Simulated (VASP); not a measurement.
# Sn2GeTe4 (P-62m) in VASP: single point with PBE

Aim: the single point of Sn2GeTe4 with PBE.

Everything below comes from runs of VASP 6.6.1. Logs are shortened: lines on timing, memory, paths and dates and some standing lists are left out, and cuts for length are marked.

## (1) The cell of the first run

The typed cell holds 7 atoms: a = 6.273 Å, b = 6.273 Å, c = 6.354 Å, α = 90.00°, β = 90.00°, γ = 120.00°.

The cell was generated, and may not be a known phase.

## (2) Single point, PBE

File INCAR:

```
PREC = Accurate ; ENCUT = 500
EDIFF = 1E-6 ; ISMEAR = 0
SIGMA = 0.2 ; LREAL = False
LASPH = True ; NELM = 120
ALGO = Normal ; ISIF = 2
LWAVE = False ; LCHARG = False
GGA = PE ; NBANDS = 42
GGA_COMPAT = False
```

File KPOINTS:

```
Automatic mesh
0
Gamma
  3 3 2
```

File POSCAR:

```
Sn2GeTe4
1.0
    6.2728423388      0.0000000029      0.0000000000
   -3.1364211719      5.4324408179      0.0000000000
    0.0000000000      0.0000000000      6.3539461305
Sn Ge Te
2 1 4
Direct
    0.3333333333      0.6666666667      0.5000000000
    0.6666666667      0.3333333333      0.5000000000
    0.0000000000      0.0000000000      0.5000000000
    0.5003260533      0.0000000000      0.0000000000
    0.0000000000      0.5003260533      0.0000000000
    0.4996739467      0.4996739467      0.0000000000
    0.0000000000      0.0000000000      0.0000000000
```

Potentials or basis: VASP PAW PBE potentials, release 64 (Sn_d, Ge_d, Te).

Run with:

```sh
cat potpaw_PBE.64/Sn_d/POTCAR potpaw_PBE.64/Ge_d/POTCAR potpaw_PBE.64/Te/POTCAR > POTCAR
mpirun -np 1 vasp_std > vasp.out
```

OUTCAR:

```text
PREC = Accurate
   ENCUT = 500
   EDIFF = 1E-6
   ISMEAR = 0
   LREAL = False
   LASPH = True
   NELM = 120
   ISIF = 2
   GGA = PE

 ion  position               nearest neighbor table
   1  0.333  0.667  0.500-   2 3.62   2 3.62   2 3.62   5 3.66   5 3.66   4 3.66   4 3.66   6 3.66
                             6 3.66
   2  0.667  0.333  0.500-   1 3.62   1 3.62   1 3.62   5 3.66   5 3.66   4 3.66   4 3.66   6 3.66
                             6 3.66
   3  0.000  0.000  0.500-   7 3.18   7 3.18
   4  0.500  0.000  0.000-   7 3.13   6 3.14   6 3.14   5 3.14   5 3.14   7 3.14   2 3.66   2 3.66
                             1 3.66   1 3.66
   5  0.000  0.500  0.000-   7 3.13   6 3.14   6 3.14   4 3.14   4 3.14   7 3.14   1 3.66   1 3.66
                             2 3.66   2 3.66
   6  0.500  0.500  0.000-   7 3.13   5 3.14   5 3.14   4 3.14   4 3.14   7 3.14   2 3.66   2 3.66
                             1 3.66   1 3.66
   7  0.000  0.000  0.000-   4 3.13   5 3.13   6 3.13   4 3.14   5 3.14   6 3.14   3 3.18   3 3.18

  LATTYP: Found a hexagonal cell.
 ALAT       =     6.2728423388
 C/A-ratio  =     1.0129293528

  Lattice vectors:

 A1 = (   6.2728423388,   0.0000000029,   0.0000000000)
 A2 = (  -3.1364211719,   5.4324408179,   0.0000000000)
 A3 = (   0.0000000000,   0.0000000000,   6.3539461305)

Analysis of symmetry for initial positions (statically):
=====================================================================
 Subroutine PRICEL returns:
 Original cell was already a primitive cell.

 Routine SETGRP: Setting up the symmetry group for a
 hexagonal supercell.

 Subroutine GETGRP returns: Found 12 space group operations
 (whereof 12 operations were pure point group operations)
 out of a pool of 24 trial point group operations.

The static configuration has the point symmetry D_3h.

Analysis of symmetry for dynamics (positions and initial velocities):
=====================================================================
 Subroutine PRICEL returns:
 Original cell was already a primitive cell.

 Routine SETGRP: Setting up the symmetry group for a
 hexagonal supercell.

 Subroutine GETGRP returns: Found 12 space group operations
 (whereof 12 operations were pure point group operations)
 out of a pool of 24 trial point group operations.

The dynamic configuration has the point symmetry D_3h.

 Subroutine INISYM returns: Found 12 space group operations
 (whereof 12 operations are pure point group operations),
 and found     1 'primitive' translations

----------------------------------------------------------------------------------------

                                     Primitive cell

  volume of cell :     216.5224

  direct lattice vectors                    reciprocal lattice vectors
     6.272842339  0.000000003  0.000000000     0.159417365  0.092039659  0.000000000
    -3.136421172  5.432440818  0.000000000    -0.000000000  0.184079318  0.000000000
     0.000000000  0.000000000  6.353946130     0.000000000  0.000000000  0.157382512

  length of vectors
     6.272842339  6.272842339  6.353946130     0.184079318  0.184079318  0.157382512

  position of ions in fractional coordinates (direct lattice)
     0.333333333  0.666666667  0.500000000
     0.666666667  0.333333333  0.500000000
     0.000000000  0.000000000  0.500000000
     0.500326053  0.000000000  0.000000000
     0.000000000  0.500326053  0.000000000
     0.499673947  0.499673947  0.000000000
     0.000000000  0.000000000  0.000000000

  ion indices of the primitive-cell ions
   primitive index   ion index
                 1           1
                 2           2
                 3           3
                 4           4
                 5           5
                 6           6
                 7           7

----------------------------------------------------------------------------------------

 KPOINTS: Automatic mesh

Automatic generation of k-mesh.
 Grid dimensions read from file:
 generate k-points for:    3    3    2

 Generating k-lattice:

  Cartesian coordinates                     Fractional coordinates (reciprocal lattice)
     0.053139122  0.030679886  0.000000000     0.333333333  0.000000000  0.000000000
    -0.000000000  0.061359773  0.000000000     0.000000000  0.333333333  0.000000000
     0.000000000  0.000000000  0.078691256     0.000000000  0.000000000  0.500000000

  Length of vectors
     0.061359773  0.061359773  0.078691256

  Shift w.r.t. Gamma in fractional coordinates (k-lattice)
     0.000000000  0.000000000  0.000000000

 Subroutine IBZKPT returns following result:
 ===========================================

 Found      6 irreducible k-points:

 Following reciprocal coordinates:
            Coordinates               Weight
  0.000000  0.000000  0.000000      1.000000
  0.333333  0.000000  0.000000      6.000000
  0.333333  0.333333  0.000000      2.000000
  0.000000  0.000000  0.500000      1.000000
  0.333333  0.000000  0.500000      6.000000
  0.333333  0.333333  0.500000      2.000000
   k-points           NKPTS =      6   k-points in BZ     NKDIM =      6   number of bands    NBANDS=     42
   number of dos      NEDOS =    301   number of ions     NIONS =      7
   total plane-waves  NPLWV = 110592
   dimension x,y,z NGX =    48 NGY =   48 NGZ =   48
   dimension x,y,z NGXF=    96 NGYF=   96 NGZF=   96
   ions per type =               2   1   4
   NGX,Y,Z   is equivalent  to a cutoff of  12.72, 12.72, 12.56 a.u.
   NGXF,Y,Z  is equivalent  to a cutoff of  25.44, 25.44, 25.12 a.u.
 SYSTEM =  unknown system
   PREC   = accura    normal or accurate (medium, high low for compatibility)
   ISTART =      0    job   : 0-new  1-cont  2-samecut
   ICHARG =      2    charge: 1-file 2-atom 10-const
   ISPIN  =      1    spin polarized calculation?
   LNONCOLLINEAR =      F non collinear calculations
   LSORBIT =      F    spin-orbit coupling
   LASPH  =      T    aspherical Exc in radial PAW
   ENCUT  =  500.0 eV  36.75 Ry    6.06 a.u.  11.44 11.44 11.58*2*pi/ulx,y,z
   NELM   =    120;   NELMIN=  2; NELMDL= -5     # of ELM steps
   EDIFF  = 0.1E-05   stopping-criterion for ELM
   LREAL  =      F    real-space projection
   EDIFFG = 0.1E-04   stopping-criterion for IOM
   NSW    =      0    number of steps for IOM
   IBRION =     -1    ionic relax: 0-MD 1-quasi-New 2-CG
   NFREE  =      0    steps in history (QN), initial steepest desc. (CG)
   ISIF   =      2    stress and relaxation
   ISYM   =      2    0-nonsym 1-usesym 2-fastsym
   POTIM  = 0.5000    time-step for ionic-motion
   TEBEG  =    0.0;   TEEND  =   0.0 temperature during run
   PSTRESS=    0.0 pullay stress
   NELECT =      66.0000    total number of electrons
   NUPDOWN=      -1.0000    fix difference up-down
   EMIN   =  10.00;   EMAX   =-10.00  energy-range for DOS
   EFERMI =   0.00;   METHOD = LEGACY
   ISMEAR =     0;   SIGMA  =   0.20  broadening in eV -4-tet -1-fermi 0-gaus
   EFERMI_NEDOS =   21; number of points for ismear=-14 and -15
   IALGO  =     38    algorithm
   IMIX   =      4    mixing-type and parameters
     AMIX     =   0.40;   BMIX     =  1.00
     AMIX_MAG =   1.60;   BMIX_MAG =  1.00
  volume/ion in A,a.u.               =      30.93       208.74
  Fermi-wavevector in a.u.,A,eV,Ry     =   1.101764  2.082032 16.515888  1.213884
  Thomas-Fermi vector in A             =   2.238196
   LORBIT       =      0    0 simple, 1 ext, 2 COOP (PROOUT), +10 PAW based schemes
   GGA     = PE    functional components
   LHFCALC =     F    Hartree Fock is set to
   AEXX    =    0.0000 exact exchange contribution
   IVDW    =     0    specifies the selected vdW correction
   LEPSILON=     F    determine dielectric tensor
   LRPA    =     F    only Hartree local field effects (RPA)
 non-spin polarized calculation
 Gauss-broadening in eV      SIGMA  =   0.20
  energy-cutoff  :      500.00
  volume of cell :      216.52
 maximum number of plane-waves:      5531
 NGX is ok and might be reduce to    48

 number of electron      66.0000023 magnetization

 Free energy of the ion-electron system (eV)
  ---------------------------------------------------
  ext. energy  EPLUGINS =         0.00000000
  ---------------------------------------------------
  free energy    TOTEN  =       -22.16964275 eV

  energy without entropy =      -22.05917304  energy(sigma->0) =      -22.11440789

 E-fermi :   6.2308     XC(G=0):  -9.5410

 val. band max:        6.1089969533   @ k =   0.3333   0.0000   0.5000
 cond. band min:       6.3599938247   @ k =   0.3333   0.3333   0.0000
 fundamental gap:      0.2509968713
 Fermi energy:         6.2308046482

 k-point     1 :       0.0000    0.0000    0.0000
  band No.  band energies     occupation
      1     -18.2623      2.00000
      2     -18.2378      2.00000
      3     -18.2378      2.00000
      4     -18.1679      2.00000
      5     -18.1679      2.00000
      6     -15.2757      2.00000
[... 34 lines left out ...]
     41      10.4124      0.00000
     42      10.4142      0.00000

 k-point     2 :       0.3333    0.0000    0.0000
  band No.  band energies     occupation
      1     -18.2623      2.00000
      2     -18.2378      2.00000
      3     -18.2378      2.00000
      4     -18.1679      2.00000
      5     -18.1679      2.00000
      6     -15.2708      2.00000
[... 34 lines left out ...]
     41       9.3219      0.00000
     42      10.3778      0.00000

 k-point     3 :       0.3333    0.3333    0.0000
  band No.  band energies     occupation
      1     -18.2623      2.00000
      2     -18.2378      2.00000
      3     -18.2378      2.00000
      4     -18.1679      2.00000
      5     -18.1679      2.00000
      6     -15.2635      2.00000
[... 34 lines left out ...]
     41       9.7428      0.00000
     42      10.3472      0.00000

 k-point     4 :       0.0000    0.0000    0.5000
  band No.  band energies     occupation
      1     -18.2622      2.00000
      2     -18.2378      2.00000
      3     -18.2378      2.00000
      4     -18.1678      2.00000
      5     -18.1678      2.00000
      6     -15.2751      2.00000
[... 34 lines left out ...]
     41      10.4167      0.00000
     42      11.0973      0.00000

 k-point     5 :       0.3333    0.0000    0.5000
  band No.  band energies     occupation
      1     -18.2622      2.00000
      2     -18.2379      2.00000
      3     -18.2379      2.00000
      4     -18.1679      2.00000
      5     -18.1679      2.00000
      6     -15.2703      2.00000
[... 34 lines left out ...]
     41       8.4735      0.00000
     42       9.3075      0.00000

 k-point     6 :       0.3333    0.3333    0.5000
  band No.  band energies     occupation
      1     -18.2622      2.00000
      2     -18.2379      2.00000
      3     -18.2379      2.00000
      4     -18.1679      2.00000
      5     -18.1679      2.00000
      6     -15.2630      2.00000
[... 34 lines left out ...]
     41       9.3797      0.00000
     42       9.3797      0.00000

------------------------ aborting loop because EDIFF is reached ----------------------------------------

  FORCE on cell =-STRESS in cart. coord.  units (eV):
  Direction    XX          YY          ZZ          XY          YZ          ZX
  --------------------------------------------------------------------------------------
  -------------------------------------------------------------------------------------
  Total       -0.5975283     -0.5975283     -0.2290884     -0.0000000      0.0000000     -0.0000000
  in kB       -4.4214645     -4.4214645     -1.6951604     -0.0000000      0.0000000     -0.0000000
  external PRESSURE =      -3.5126965 kB  Pullay stress =       0.0000000 kB

 VOLUME and BASIS-vectors are now :
 -----------------------------------------------------------------------------
  energy-cutoff  :      500.00
  volume of cell :      216.52
      direct lattice vectors                 reciprocal lattice vectors
     6.272842339  0.000000003  0.000000000     0.159417365  0.092039659  0.000000000
    -3.136421172  5.432440818  0.000000000    -0.000000000  0.184079318  0.000000000
     0.000000000  0.000000000  6.353946130     0.000000000  0.000000000  0.157382512

 POSITION                                       TOTAL-FORCE (eV/Angst)
 -----------------------------------------------------------------------------------
     -0.00000      3.62163      3.17697        -0.000000     -0.000000      0.000000
      3.13642      1.81081      3.17697        -0.000000     -0.000000      0.000000
      0.00000      0.00000      3.17697        -0.000000     -0.000000      0.000000
      3.13847      0.00000      0.00000        -0.003435     -0.000000     -0.000000
     -1.56923      2.71799      0.00000         0.001718     -0.002975     -0.000000
      1.56719      2.71445      0.00000         0.001718      0.002975      0.000000
      0.00000      0.00000      0.00000        -0.000000     -0.000000      0.000000
 -----------------------------------------------------------------------------------
    total drift:                                0.000000      0.000000     -0.000000

  FREE ENERGIE OF THE ION-ELECTRON SYSTEM (eV)
  ---------------------------------------------------
  free  energy   TOTEN  =       -22.1696427503 eV

  energy  without entropy=      -22.0591730355  energy(sigma->0) =      -22.11440789
```

Run time: 58 s. Hardware: 1 thread of Intel Xeon 8481C, shared host; peak memory 0.33 GiB.

What came out:

```
Free energy            : -22.1696 eV
Pressure               : -0.4 GPa
Largest force          : 0.003 eV/Å
Band gap on the k mesh : zero (bands 33 and 34 overlap by 1.17 eV)
```

Forces on the atoms (eV/Å):
```
Sn   0.000  0.000  0.000
Sn   0.000  0.000  0.000
Ge   0.000  0.000  0.000
Te  -0.003  0.000  0.000
Te   0.002 -0.003  0.000
Te   0.002  0.003  0.000
Te   0.000  0.000  0.000
```

Levels at points of the mesh, in eV from the Fermi level:
```tsv
k point	band 29	band 30	band 31	band 32	band 33	band 34	band 35	band 36	band 37	band 38
(0.00, 0.00, 0.00)	-1.42	-0.74	-0.74	-0.58	-0.58	0.25	0.92	0.92	1.08	2.87
(0.00, 0.00, 0.50)	-1.04	-1.04	-0.70	-0.24	0.99	0.99	1.09	1.24	1.24	1.73
```

Caveat: the k points lie up to 0.49 Å⁻¹ apart, too coarse for converged energies and pressures of a metal; spin-orbit coupling is left out, which moves the levels of the heavy elements.

The gap in the log of VASP goes by the Fermi energy; the results here count the filled bands.